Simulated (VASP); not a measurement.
# Ta (Im-3m) in VASP: notebook

Runs on Ta. Level: PBEsol. Tasks: single point.

Everything below comes from runs of VASP 6.6.1. Logs are shortened: lines on timing, memory, paths and dates and some standing lists are left out, and cuts for length are marked.

## (1) The cell of the first run

Symmetry: Im-3m, No. 229, cubic system. Conventional cell: a = 3.310 Å, b = 3.310 Å, c = 3.310 Å, α = 90.00°, β = 90.00°, γ = 90.00°. Within 3.8 Å of Ta (site symmetry m-3m) lie 14 Ta at 2.87 to 3.31 Å.

## (2) Single point, PBEsol

INCAR reads:

```
PREC = Accurate
ENCUT = 500
EDIFF = 1E-6
ISMEAR = 0
SIGMA = 0.05
LREAL = False
LASPH = True
NELM = 120
ALGO = Normal
ISIF = 2
LWAVE = False
LCHARG = False
GGA = PS
NBANDS = 12
GGA_COMPAT = False
```

KPOINTS reads:

```
Automatic mesh
0
Gamma
  18 18 18
```

POSCAR reads:

```
Ta
1.0
   -1.6550000000      1.6550000000      1.6550000000
    1.6550000000     -1.6550000000      1.6550000000
    1.6550000000      1.6550000000     -1.6550000000
Ta
1
Direct
    0.0000000000      0.0000000000      0.0000000000
```

Potentials or basis: VASP PAW PBE potentials, release 64 (Ta_pv).

The run is started by

```bash
$ cat potpaw_PBE.64/Ta_pv/POTCAR > POTCAR
$ mpirun -np 1 vasp_std > vasp.out
```

OUTCAR:

```text
PREC = Accurate
   ENCUT = 500
   EDIFF = 1E-6
   ISMEAR = 0
   LREAL = False
   LASPH = True
   NELM = 120
   ISIF = 2
   GGA = PS

 ion  position               nearest neighbor table
   1  0.000  0.000  0.000-

  LATTYP: Found a body centered cubic cell.
 ALAT       =     3.3100000000

  Lattice vectors:

 A1 = (  -1.6550000000,   1.6550000000,   1.6550000000)
 A2 = (   1.6550000000,  -1.6550000000,   1.6550000000)
 A3 = (   1.6550000000,   1.6550000000,  -1.6550000000)

Analysis of symmetry for initial positions (statically):
=====================================================================
 Subroutine PRICEL returns:
 Original cell was already a primitive cell.

 Routine SETGRP: Setting up the symmetry group for a
 body centered cubic supercell.

 Subroutine GETGRP returns: Found 48 space group operations
 (whereof 48 operations were pure point group operations)
 out of a pool of 48 trial point group operations.

The static configuration has the point symmetry O_h .

Analysis of symmetry for dynamics (positions and initial velocities):
=====================================================================
 Subroutine PRICEL returns:
 Original cell was already a primitive cell.

 Routine SETGRP: Setting up the symmetry group for a
 body centered cubic supercell.

 Subroutine GETGRP returns: Found 48 space group operations
 (whereof 48 operations were pure point group operations)
 out of a pool of 48 trial point group operations.

The dynamic configuration has the point symmetry O_h .

 Subroutine INISYM returns: Found 48 space group operations
 (whereof 48 operations are pure point group operations),
 and found     1 'primitive' translations

----------------------------------------------------------------------------------------

                                     Primitive cell

  volume of cell :      18.1323

  direct lattice vectors                    reciprocal lattice vectors
    -1.655000000  1.655000000  1.655000000     0.000000000  0.302114804  0.302114804
     1.655000000 -1.655000000  1.655000000     0.302114804  0.000000000  0.302114804
     1.655000000  1.655000000 -1.655000000     0.302114804  0.302114804  0.000000000

  length of vectors
     2.866544087  2.866544087  2.866544087     0.427254853  0.427254853  0.427254853

  position of ions in fractional coordinates (direct lattice)
     0.000000000  0.000000000  0.000000000

  ion indices of the primitive-cell ions
   primitive index   ion index
                 1           1

----------------------------------------------------------------------------------------

 KPOINTS: Automatic mesh

Automatic generation of k-mesh.
 Grid dimensions read from file:
 generate k-points for:   18   18   18

 Generating k-lattice:

  Cartesian coordinates                     Fractional coordinates (reciprocal lattice)
     0.000000000  0.016784156  0.016784156     0.055555556  0.000000000  0.000000000
     0.016784156  0.000000000  0.016784156     0.000000000  0.055555556  0.000000000
     0.016784156  0.016784156  0.000000000     0.000000000  0.000000000  0.055555556

  Length of vectors
     0.023736381  0.023736381  0.023736381

  Shift w.r.t. Gamma in fractional coordinates (k-lattice)
     0.000000000  0.000000000  0.000000000

 Subroutine IBZKPT returns following result:
 ===========================================

 Found    195 irreducible k-points:

 Following reciprocal coordinates:
            Coordinates               Weight
  0.000000  0.000000  0.000000      1.000000
  0.055556  0.000000  0.000000     12.000000
  0.111111  0.000000  0.000000     12.000000
  0.166667  0.000000  0.000000     12.000000
  0.222222  0.000000  0.000000     12.000000
  0.277778  0.000000  0.000000     12.000000
[... 16 lines left out ...]
  0.333333  0.111111  0.000000     48.000000
  0.388889  0.111111  0.000000     48.000000
 [... further k-points ...]
   k-points           NKPTS =    195   k-points in BZ     NKDIM =    195   number of bands    NBANDS=     12
   number of dos      NEDOS =    301   number of ions     NIONS =      1
   total plane-waves  NPLWV =  13824
   dimension x,y,z NGX =    24 NGY =   24 NGZ =   24
   dimension x,y,z NGXF=    48 NGYF=   48 NGZF=   48
   ions per type =               1
   NGX,Y,Z   is equivalent  to a cutoff of  13.92, 13.92, 13.92 a.u.
   NGXF,Y,Z  is equivalent  to a cutoff of  27.84, 27.84, 27.84 a.u.
 SYSTEM =  unknown system
   PREC   = accura    normal or accurate (medium, high low for compatibility)
   ISTART =      0    job   : 0-new  1-cont  2-samecut
   ICHARG =      2    charge: 1-file 2-atom 10-const
   ISPIN  =      1    spin polarized calculation?
   LNONCOLLINEAR =      F non collinear calculations
   LSORBIT =      F    spin-orbit coupling
   LASPH  =      T    aspherical Exc in radial PAW
   ENCUT  =  500.0 eV  36.75 Ry    6.06 a.u.   5.23  5.23  5.23*2*pi/ulx,y,z
   NELM   =    120;   NELMIN=  2; NELMDL= -5     # of ELM steps
   EDIFF  = 0.1E-05   stopping-criterion for ELM
   LREAL  =      F    real-space projection
   EDIFFG = 0.1E-04   stopping-criterion for IOM
   NSW    =      0    number of steps for IOM
   IBRION =     -1    ionic relax: 0-MD 1-quasi-New 2-CG
   NFREE  =      0    steps in history (QN), initial steepest desc. (CG)
   ISIF   =      2    stress and relaxation
   ISYM   =      2    0-nonsym 1-usesym 2-fastsym
   POTIM  = 0.5000    time-step for ionic-motion
   TEBEG  =    0.0;   TEEND  =   0.0 temperature during run
   PSTRESS=    0.0 pullay stress
   NELECT =      11.0000    total number of electrons
   NUPDOWN=      -1.0000    fix difference up-down
   EMIN   =  10.00;   EMAX   =-10.00  energy-range for DOS
   EFERMI =   0.00;   METHOD = LEGACY
   ISMEAR =     0;   SIGMA  =   0.05  broadening in eV -4-tet -1-fermi 0-gaus
   EFERMI_NEDOS =   21; number of points for ismear=-14 and -15
   IALGO  =     38    algorithm
   IMIX   =      4    mixing-type and parameters
     AMIX     =   0.40;   BMIX     =  1.00
     AMIX_MAG =   1.60;   BMIX_MAG =  1.00
  volume/ion in A,a.u.               =      18.13       122.36
  Fermi-wavevector in a.u.,A,eV,Ry     =   1.385865  2.618906 26.131663  1.920623
  Thomas-Fermi vector in A             =   2.510235
   LORBIT       =      0    0 simple, 1 ext, 2 COOP (PROOUT), +10 PAW based schemes
   GGA     = PS    functional components
   LHFCALC =     F    Hartree Fock is set to
   AEXX    =    0.0000 exact exchange contribution
   IVDW    =     0    specifies the selected vdW correction
   LEPSILON=     F    determine dielectric tensor
   LRPA    =     F    only Hartree local field effects (RPA)
 non-spin polarized calculation
 Gauss-broadening in eV      SIGMA  =   0.05
  energy-cutoff  :      500.00
  volume of cell :       18.13
 maximum number of plane-waves:       473
 NGX is ok and might be reduce to    24

 number of electron      11.0000001 magnetization

 Free energy of the ion-electron system (eV)
  ---------------------------------------------------
  ext. energy  EPLUGINS =         0.00000000
  ---------------------------------------------------
  free energy    TOTEN  =       -12.54556106 eV

  energy without entropy =      -12.54398918  energy(sigma->0) =      -12.54477512

 E-fermi :   5.2851     XC(G=0): -12.6940

 val. band max:        5.2849854504   @ k =  -0.2778   0.3889   0.1111
 cond. band min:       5.2853474774   @ k =   0.1111   0.0556   0.0556
 fundamental gap:      0.0003620271
 Fermi energy:         5.2851313901

 k-point     1 :       0.0000    0.0000    0.0000
  band No.  band energies     occupation
      1     -27.7842      2.00000
      2     -27.7842      2.00000
      3     -27.7842      2.00000
      4      -2.6363      2.00000
      5       5.9878      0.00000
      6       5.9878      0.00000
      7       5.9878      0.00000
      8       9.2335      0.00000
      9       9.2335      0.00000
     10      19.9066      0.00000
     11      20.2763      0.00000
     12      20.2763      0.00000

 k-point     2 :       0.0556    0.0000    0.0000
  band No.  band energies     occupation
      1     -27.8221      2.00000
      2     -27.7959      2.00000
      3     -27.7844      2.00000
      4      -2.4986      2.00000
      5       5.8983      0.00000
      6       5.9630      0.00000
      7       6.1223      0.00000
      8       9.0863      0.00000
      9       9.2338      0.00000
     10      19.9066      0.00000
     11      20.4010      0.00000
     12      20.5174      0.00000

 k-point     3 :       0.1111    0.0000    0.0000
  band No.  band energies     occupation
      1     -27.9302      2.00000
      2     -27.8293      2.00000
      3     -27.7850      2.00000
      4      -2.0997      2.00000
      5       5.6515      0.00000
      6       5.8576      0.00000
      7       6.5216      0.00000
      8       8.7775      0.00000
      9       9.2420      0.00000
     10      19.9060      0.00000
     11      20.7137      0.00000
     12      21.2169      0.00000
[... 286 lines left out ...]
 k-point    23 :       0.3333    0.1111    0.0000
  band No.  band energies     occupation
      1     -28.7891      2.00000
      2     -28.1502      2.00000
      3     -27.8406      2.00000
      4       1.2249      2.00000
      5       3.9862      2.00000
      6       5.3365      0.14655
      7       8.9190      0.00000
      8      10.0797      0.00000
      9      12.1119      0.00000
     10      17.6226      0.00000
     11      18.9710      0.00000
     12      19.9285      0.00000

 k-point    24 :       0.3889    0.1111    0.0000
  band No.  band energies     occupation
      1     -28.8677      2.00000
      2     -28.1893      2.00000
      3     -27.8420      2.00000
      4       1.2975      2.00000
      5       3.8533      2.00000
      6       5.9188      0.00000
      7       8.9828      0.00000
      8      10.2660      0.00000
      9      13.1092      0.00000
     10      16.6426      0.00000
     11      18.2393      0.00000
     12      19.9219      0.00000

 [... further k-points ...]

------------------------ aborting loop because EDIFF is reached ----------------------------------------

  FORCE on cell =-STRESS in cart. coord.  units (eV):
  Direction    XX          YY          ZZ          XY          YZ          ZX
  --------------------------------------------------------------------------------------
  -------------------------------------------------------------------------------------
  Total       -0.5799002     -0.5799002     -0.5799002     -0.0000000     -0.0000000     -0.0000000
  in kB      -51.2400829    -51.2400829    -51.2400829     -0.0000000     -0.0000000     -0.0000000
  external PRESSURE =     -51.2400829 kB  Pullay stress =       0.0000000 kB

 VOLUME and BASIS-vectors are now :
 -----------------------------------------------------------------------------
  energy-cutoff  :      500.00
  volume of cell :       18.13
      direct lattice vectors                 reciprocal lattice vectors
    -1.655000000  1.655000000  1.655000000     0.000000000  0.302114804  0.302114804
     1.655000000 -1.655000000  1.655000000     0.302114804  0.000000000  0.302114804
     1.655000000  1.655000000 -1.655000000     0.302114804  0.302114804  0.000000000

 POSITION                                       TOTAL-FORCE (eV/Angst)
 -----------------------------------------------------------------------------------
      0.00000      0.00000      0.00000         0.000000      0.000000      0.000000
 -----------------------------------------------------------------------------------
    total drift:                               -0.000000      0.000000     -0.000000

  FREE ENERGIE OF THE ION-ELECTRON SYSTEM (eV)
  ---------------------------------------------------
  free  energy   TOTEN  =       -12.5455610607 eV

  energy  without entropy=      -12.5439891843  energy(sigma->0) =      -12.54477512
```

Wall time 38 s (1 thread of Intel Xeon 8481C, shared host); peak memory 0.17 GiB.

Results:

```yaml
Free_energy: -12.5456 eV
Pressure: -5.1 GPa
Band_gap_on_the_k_mesh: zero (an odd number of electrons rules out a gap without spin polarisation)
```

Levels at points of the mesh, in eV from the Fermi level:
```
           k point  band 2  band 3  band 4  band 5  band 6  band 7  band 8  band 9
(0.00, 0.00, 0.00)  -33.07  -33.07   -7.92    0.70    0.70    0.70    3.95    3.95
(0.50, 0.00, 0.00)  -33.44  -33.08   -4.38   -1.55    1.56    3.82    4.84    7.72
(0.50, 0.50, 0.50)  -33.88  -33.88   -3.79   -3.79    6.77    6.77    6.77    8.58
```

Caveat: the cell stands under tension; the PAW data sets were made with another functional, which shifts forces and pressure a little; spin-orbit coupling is left out, which moves the levels of the heavy elements.

## (3) Single point, PBEsol (17.50 Å³/atom)

This run uses another cell than the first one, of 17.50 Å³/atom.

INCAR reads:

```
ALGO     = Normal         # electronic algorithm
EDIFF    = 1E-6           # SCF threshold, eV
ENCUT    = 500            # plane-wave cutoff, eV
GGA      = PS             # functional
GGA_COMPAT= F            
ISIF     = 2              # what is computed and relaxed
ISMEAR   = 0              # smearing method
LASPH    = T              # aspherical terms in the spheres
LCHARG   = F              # write CHGCAR
LREAL    = F              # projectors in reciprocal space
LWAVE    = F              # write WAVECAR
NBANDS   = 12             # bands
NELM     = 120            # most SCF steps
PREC     = Accurate       # precision mode
SIGMA    = 0.05           # smearing width, eV
```

KPOINTS reads:

```
k-points
0
Gamma
  18 18 18
```

POSCAR reads:

```
Ta
1.0
   -1.6354332053      1.6354332053      1.6354332053
    1.6354332053     -1.6354332053      1.6354332053
    1.6354332053      1.6354332053     -1.6354332053
Ta
1
Direct
    0.0000000000      0.0000000000      0.0000000000
```

Potentials or basis: VASP PAW PBE potentials, release 64 (Ta_pv).

The run is started by

```bash
$ cat potpaw_PBE.64/Ta_pv/POTCAR > POTCAR
$ mpirun -np 1 vasp_std > vasp.out
```

Wall time 28 s (1 thread of Intel Xeon 8481C, shared host); peak memory 0.17 GiB.

Results (log left out):

```yaml
Free_energy: -12.5518 eV
Pressure: 2.0 GPa
Band_gap_on_the_k_mesh: zero (an odd number of electrons rules out a gap without spin polarisation)
```

Levels at points of the mesh, in eV from the Fermi level:
| k point | band 3 | band 4 | band 5 | band 6 | band 7 | band 8 |
| --- | --- | --- | --- | --- | --- | --- |
| (0.00, 0.00, 0.00) | -32.92 | -8.06 | 0.70 | 0.70 | 0.70 | 4.08 |
| (0.50, 0.00, 0.00) | -32.93 | -4.54 | -1.66 | 1.73 | 3.98 | 5.04 |
| (0.50, 0.50, 0.50) | -33.82 | -4.00 | -4.00 | 7.07 | 7.07 | 7.07 |

Caveat: the PAW data sets were made with another functional, which shifts forces and pressure a little; spin-orbit coupling is left out, which moves the levels of the heavy elements.

## (4) Single point, PBEsol (17.65 Å³/atom)

This run uses another cell than the first one, of 17.65 Å³/atom.

INCAR reads:

```
PREC = Accurate ; ENCUT = 500
EDIFF = 1E-6 ; ISMEAR = 0
SIGMA = 0.05 ; LREAL = False
LASPH = True ; NELM = 120
ALGO = Normal ; ISIF = 2
LWAVE = False ; LCHARG = True
GGA = PS ; LELF = True
LVHAR = True ; NBANDS = 12
GGA_COMPAT = False
```

KPOINTS reads:

```
regular mesh
0
Gamma
  18 18 18
```

POSCAR reads:

```
Ta
1.0
   -1.6401385805      1.6401385805      1.6401385805
    1.6401385805     -1.6401385805      1.6401385805
    1.6401385805      1.6401385805     -1.6401385805
Ta
1
Direct
    0.0000000000      0.0000000000      0.0000000000
```

The run is started by

```bash
$ cat potpaw_PBE.64/Ta_pv/POTCAR > POTCAR
$ mpirun -np 1 vasp_std > vasp.out
```

It took 30 s on 1 thread of Intel Xeon 8481C, shared host; peak memory 0.17 GiB.

It converged, with:

* Free energy: -12.5530 eV
* Pressure: 0.2 GPa
* Band gap on the k mesh: zero (an odd number of electrons rules out a gap without spin polarisation)

Levels at points of the mesh, in eV from the Fermi level:
```tsv
k point	band 2	band 3	band 4	band 5	band 6	band 7	band 8	band 9
(0.00, 0.00, 0.00)	-32.96	-32.96	-8.03	0.70	0.70	0.70	4.05	4.05
(0.50, 0.00, 0.00)	-33.37	-32.97	-4.50	-1.63	1.69	3.94	4.99	8.00
(0.50, 0.50, 0.50)	-33.84	-33.84	-3.95	-3.95	7.00	7.00	7.00	8.83
```

Caveat: the PAW data sets were made with another functional, which shifts forces and pressure a little; spin-orbit coupling is left out, which moves the levels of the heavy elements.

## (5) The runs side by side

| cell | gap on the mesh (eV) | pressure (GPa) |
| --- | --- | --- |
| a = 2.867 Å, angles 109.5°, 1 atom | none | -5.1 |
| a = 2.833 Å, angles 109.5°, 1 atom | none | 2.0 |
| a = 2.841 Å, angles 109.5°, 1 atom | none | 0.2 |

Alike in all rows: task single point; level PBEsol; potentials or basis VASP PAW PBE potentials, release 64 (Ta_pv); no spin polarisation; k mesh 18 × 18 × 18; cutoff (eV) 500; smearing gaussian 0.05 eV.

Caveats: the PAW data sets were made with another functional, which shifts forces and pressure a little; spin-orbit coupling is left out, which moves the levels of the heavy elements; the cell stands under tension (at least some runs).

Total energies depend on the potentials used, so only differences within one code and one set of settings carry meaning.
